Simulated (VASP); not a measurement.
Write the native input for VASP 6.6.1 that does the following.

- Task: relaxation of shape and atoms at fixed volume
- Functional: LDA
- Potentials or basis: VASP PAW LDA potentials, release 64 (Al, O)
- Cutoff: 600 eV
- k mesh: 12 × 12 × 12
- Occupations: gaussian, width 0.02 eV
- Spin: no spin polarisation
- Dipole correction: no
- Further INCAR settings: ALGO = Normal; EDIFF = 1e-07; IBRION = 2; EDIFFG = -0.01; NSW = 50; ISIF = 4

The structure of Al2O3 lies in POSCAR:

```
Al2O3
1.0
    1.4790125219      0.8539082776      5.6602130077
   -1.4790125219      0.8539082776      5.6602130077
    0.0000000000     -1.7078165553      5.6602130077
Al O
2 3
Direct
    0.8070212899      0.8070212899      0.8070212899
    0.3066584394      0.3066584394      0.3066584394
    0.9718615800      0.9718615800      0.9718615800
    0.4178912124      0.4178912124      0.4178912124
    0.1935664583      0.1935664583      0.1935664583
```

One way to write it, as run:

INCAR

```
PREC     = Accurate       # precision mode
ENCUT    = 600            # plane-wave cutoff, eV
EDIFF    = 1E-7           # SCF threshold, eV
ISMEAR   = 0              # smearing method
SIGMA    = 0.02           # smearing width, eV
LREAL    = False          # projectors in reciprocal space
LASPH    = True           # aspherical terms in the spheres
NELM     = 120            # most SCF steps
ALGO     = Normal         # electronic algorithm
ISIF     = 4              # what is computed and relaxed
LWAVE    = False          # write WAVECAR
LCHARG   = False          # write CHGCAR
GGA      = CA             # functional
IBRION   = 2              # ionic algorithm
NSW      = 50             # ionic steps
EDIFFG   = -0.01          # ionic threshold
GGA_COMPAT= False        
NELMIN   = 4
```

KPOINTS

```
Automatic mesh
0
Gamma
  12 12 12
```

Potentials or basis: VASP PAW LDA potentials, release 64 (Al, O).

The run is started by

```bash
$ cat potpaw_LDA.64/Al/POTCAR potpaw_LDA.64/O/POTCAR > POTCAR
$ mpirun -np 1 vasp_std > vasp.out
```

Results of the run:

The energy gained by relaxing is 0.2 meV/atom. The ionic steps are 5, the pressure after relaxing is 8.3 GPa and the largest force after relaxing is 0.007 eV/Å. The band gap on the k mesh is 4.62 eV.

Wall time 27 min on 1 thread of Oxide Virtual Turin-like Processor, on a shared host, peak memory 0.31 GiB.
